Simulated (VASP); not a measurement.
# Fe (P4/nmm) in VASP: single point with PBE

Aim: the single point of Fe with PBE.

Everything below comes from runs of VASP 6.6.1. Logs are shortened: lines on timing, memory, paths and dates and some standing lists are left out, and cuts for length are marked.

### Step 1. The cell of the first run

The structure is tetragonal, space group P4/nmm (No. 129). The conventional cell has a = 2.869 Å, b = 2.869 Å, c = 2.869 Å, α = 90.00°, β = 90.00°, γ = 90.00°. Within 3.2 Å of Fe (site symmetry 4mm) lie 14 Fe at 2.45 to 2.87 Å.

### Step 2. Single point, PBE, non-collinear spin, typed start

File INCAR:

```
SYSTEM = Fe
PREC = Accurate
ENCUT = 600
EDIFF = 1E-6
ISMEAR = -1
SIGMA = 0.27211386245988
LREAL = .False.
LASPH = .True.
NELM = 200
ALGO = Normal
ISIF = 2
LWAVE = .False.
LCHARG = .True.
LNONCOLLINEAR = .True.
MAGMOM = 0 0 2 0.894 0 1.789
LORBIT = 11
LMAXMIX = 4
GGA = PE
LVHAR = .True.
NBANDS = 28
GGA_COMPAT = .False.
```

File KPOINTS:

```
regular mesh
0
Gamma
  2 2 2
  0 0 0
```

File POSCAR:

```
Fe
1.0
    2.8688660000      0.0000000000      0.0000000000
    0.0000000000      2.8688660000      0.0000000000
    0.0000000000      0.0000000000      2.8688660000
Fe
2
Direct
    0.0000000000      0.0000000000      0.0000000000
    0.5200000000      0.5000000000      0.5000000000
```

Potentials or basis: VASP PAW PBE potentials, release 64 (Fe).

Started as:

```sh
> cat potpaw_PBE.64/Fe/POTCAR > POTCAR
> mpirun -np 1 vasp_ncl > vasp.out
```

OUTCAR:

```text
SYSTEM = Fe
   PREC = Accurate
   ENCUT = 600
   EDIFF = 1E-6
   ISMEAR = -1
   LREAL = .False.
   LASPH = .True.
   NELM = 200
   ISIF = 2
   LNONCOLLINEAR = .True.
   LORBIT = 11
   GGA = PE

 ion  position               nearest neighbor table
   1  0.000  0.000  0.000-   2 2.45   2 2.45   2 2.45   2 2.45   2 2.52   2 2.52   2 2.52   2 2.52

   2  0.520  0.500  0.500-   1 2.45   1 2.45   1 2.45   1 2.45   1 2.52   1 2.52   1 2.52   1 2.52

  LATTYP: Found a simple cubic cell.
 ALAT       =     2.8688660000

  Lattice vectors:

 A1 = (   2.8688660000,   0.0000000000,   0.0000000000)
 A2 = (   0.0000000000,   2.8688660000,   0.0000000000)
 A3 = (   0.0000000000,   0.0000000000,   2.8688660000)

Analysis of symmetry for initial positions (statically):
=====================================================================
 Subroutine PRICEL returns:
 Original cell was already a primitive cell.

 Routine SETGRP: Setting up the symmetry group for a
 simple cubic supercell.

 Subroutine GETGRP returns: Found 16 space group operations
 (whereof  8 operations were pure point group operations)
 out of a pool of 48 trial point group operations.

The static configuration has the point symmetry C_4v.
 The point group associated with its full space group is D_4h.

Analysis of symmetry for dynamics (positions and initial velocities):
=====================================================================
 Subroutine PRICEL returns:
 Original cell was already a primitive cell.

 Routine SETGRP: Setting up the symmetry group for a
 simple cubic supercell.

 Subroutine GETGRP returns: Found 16 space group operations
 (whereof  8 operations were pure point group operations)
 out of a pool of 48 trial point group operations.

The dynamic configuration has the point symmetry C_4v.
 The point group associated with its full space group is D_4h.

Analysis of structural, dynamic, and magnetic symmetry:
=====================================================================
 Subroutine PRICEL returns:
 Original cell was already a primitive cell.

 Routine SETGRP: Setting up the symmetry group for a
 simple cubic supercell.

 Subroutine GETGRP returns: Found  1 space group operations
 (whereof  1 operations were pure point group operations)
 out of a pool of 48 trial point group operations.

The overall configuration has the point symmetry C_1 .

 Subroutine INISYM returns: Found  1 space group operations
 (whereof  1 operations are pure point group operations),
[... 107 lines left out ...]
   IVDW    =     0    specifies the selected vdW correction
   LEPSILON=     F    determine dielectric tensor
   LRPA    =     F    only Hartree local field effects (RPA)
  energy-cutoff  :      600.00
  volume of cell :       23.61
 maximum number of plane-waves:      1680
 NGX is ok and might be reduce to    24

 number of electron      15.9999990 magnetization       1.0092796     -0.0018843      4.3085795

 number of electron      15.9999990 magnetization       0.9833084      0.0007447      4.1667438

 Free energy of the ion-electron system (eV)
  ---------------------------------------------------
  ext. energy  EPLUGINS =         0.00000000
  ---------------------------------------------------
  free energy    TOTEN  =       -14.97736607 eV

  energy without entropy =      -13.99824093  energy(sigma->0) =      -14.48780350

 E-fermi :   5.8755     XC(G=0): -12.8868

 val. band max:        5.8147267379   @ k =   0.5000   0.0000   0.0000
 cond. band min:       6.0311614686   @ k =   0.0000   0.0000   0.0000
 fundamental gap:      0.2164347307
 Fermi energy:         5.8754813328

 k-point     1 :       0.0000    0.0000    0.0000
  band No.  band energies     occupation
      1      -2.9593      1.00000
      2      -2.4002      1.00000
      3       0.8994      1.00000
      4       0.9122      1.00000
      5       2.6124      0.99999
      6       2.6223      0.99999
[... 237 lines left out ...]
     27      14.6174      0.00000
     28      14.6174      0.00000

------------------------ aborting loop because EDIFF is reached ----------------------------------------

  FORCE on cell =-STRESS in cart. coord.  units (eV):
  Direction    XX          YY          ZZ          XY          YZ          ZX
  --------------------------------------------------------------------------------------
  -------------------------------------------------------------------------------------
  Total        1.2798244      1.3827462      1.3824650      0.0000000     -0.0000001      0.0000017
  in kB       86.8420697     93.8257969     93.8067167      0.0000011     -0.0000045      0.0001157
  external PRESSURE =      91.4915278 kB  Pullay stress =       0.0000000 kB

 VOLUME and BASIS-vectors are now :
 -----------------------------------------------------------------------------
  energy-cutoff  :      600.00
  volume of cell :       23.61
      direct lattice vectors                 reciprocal lattice vectors
     2.868866000  0.000000000  0.000000000     0.348569783  0.000000000  0.000000000
     0.000000000  2.868866000  0.000000000     0.000000000  0.348569783  0.000000000
     0.000000000  0.000000000  2.868866000     0.000000000  0.000000000  0.348569783

 POSITION                                       TOTAL-FORCE (eV/Angst)
 -----------------------------------------------------------------------------------
      0.00000      0.00000      0.00000         0.185422      0.000000     -0.000000
      1.49181      1.43443      1.43443        -0.185422     -0.000000      0.000000
 -----------------------------------------------------------------------------------
    total drift:                               -0.000045     -0.000000      0.000000

  FREE ENERGIE OF THE ION-ELECTRON SYSTEM (eV)
  ---------------------------------------------------
  free  energy   TOTEN  =       -14.9773660737 eV

  energy  without entropy=      -13.9982409294  energy(sigma->0) =      -14.48780350

 total charge

# of ion       s       p       d       tot
------------------------------------------
    1        0.471   0.509   6.230   7.210
    2        0.471   0.509   6.230   7.210
--------------------------------------------------
tot          0.942   1.018  12.461  14.420

 magnetization (x)

# of ion       s       p       d       tot
------------------------------------------
    1       -0.013   0.013  -0.515  -0.515
    2        0.017   0.035   1.411   1.463
--------------------------------------------------
tot          0.004   0.048   0.896   0.948

 magnetization (y)

# of ion       s       p       d       tot
------------------------------------------
    1        0.000   0.000   0.002   0.002
    2       -0.000  -0.000  -0.002  -0.002
--------------------------------------------------
tot          0.000   0.000   0.001   0.001

 magnetization (z)

# of ion       s       p       d       tot
------------------------------------------
    1        0.012   0.104   2.126   2.242
    2        0.005   0.099   1.671   1.775
--------------------------------------------------
tot          0.018   0.203   3.797   4.018
```

OSZICAR:

```text
N       E                     dE             d eps       ncg     rms          rms(c)
[... 34 lines left out ...]
DAV:  35    -0.149774529989E+02   -0.18080E-04   -0.53587E-06   340   0.373E-02    0.456E-03
DAV:  36    -0.149773840294E+02    0.68969E-04   -0.19938E-05   480   0.129E-01    0.237E-03
DAV:  37    -0.149773637325E+02    0.20297E-04   -0.40049E-06   480   0.394E-02    0.129E-03
DAV:  38    -0.149773862927E+02   -0.22560E-04   -0.25355E-06   272   0.476E-02    0.152E-03
DAV:  39    -0.149773615839E+02    0.24709E-04   -0.23728E-06   256   0.456E-02    0.966E-04
DAV:  40    -0.149773654901E+02   -0.39062E-05   -0.14832E-07   224   0.886E-03    0.596E-04
DAV:  41    -0.149773660737E+02   -0.58364E-06   -0.50748E-08   224   0.209E-03
   1 F= -.14977366E+02 E0= -.14487804E+02  d E =-.979125E+00  mag=     0.9833     0.0007     4.1665
```

Wall time 49 s (1 thread of Intel Xeon 8481C, shared host); peak memory 0.2 GiB.

What came out:

```
Free energy                                           : -14.9774 eV
Pressure                                              : 9.1 GPa
Largest force                                         : 0.185 eV/Å
Band gap on the k mesh                                : zero (bands 16 and 17 overlap by 0.56 eV)
Net moment                                            : 4.28 μB per cell
Valence electrons inside the program's atomic spheres : Fe 7.21
```

Forces in eV/Å, atoms in the order of the input:
```
Fe   0.185  0.000  0.000
Fe  -0.185  0.000  0.000
```

Stress tensor (GPa, compression positive):
```
8.68 0.00 0.00
0.00 9.38 0.00
0.00 0.00 9.38
```

Levels at points of the mesh, in eV from the Fermi level:
```csv
k point,band 11,band 12,band 13,band 14,band 15,band 16,band 17,band 18,band 19,band 20
"(0.00, 0.00, 0.00)",-1.12,-0.96,-0.95,-0.95,0.16,0.16,0.17,1.24,1.27,1.85
"(0.50, 0.00, 0.00)",-1.50,-1.22,-1.10,-0.72,-0.33,-0.27,-0.27,-0.25,-0.25,-0.06
"(0.00, 0.50, 0.00)",-1.34,-1.34,-0.96,-0.96,-0.29,-0.29,-0.22,-0.22,-0.18,-0.18
"(0.00, 0.00, 0.50)",-1.34,-1.34,-0.96,-0.96,-0.29,-0.29,-0.22,-0.22,-0.18,-0.18
"(0.50, 0.50, 0.00)",-1.18,-1.18,-0.09,-0.09,0.29,0.29,0.40,0.40,1.15,1.15
"(0.00, 0.50, 0.50)",-1.18,-1.18,-0.11,-0.11,0.26,0.26,0.42,0.42,1.11,1.11
"(0.50, 0.00, 0.50)",-1.18,-1.18,-0.09,-0.09,0.29,0.29,0.40,0.40,1.15,1.15
"(0.50, 0.50, 0.50)",-1.98,-1.98,-1.15,-1.15,-1.15,-1.15,1.64,1.64,1.65,1.65
```

Moments on the atoms (μB; x, y, z):
```
Fe  -0.52  0.00  2.24
Fe   1.46  0.00  1.77
```

Caveat: the k points lie up to 1.10 Å⁻¹ apart, too coarse for converged energies and pressures of a metal; so wide a smearing shifts energies and pressures.

The gap in the log of VASP goes by the Fermi energy; the results here count the filled bands.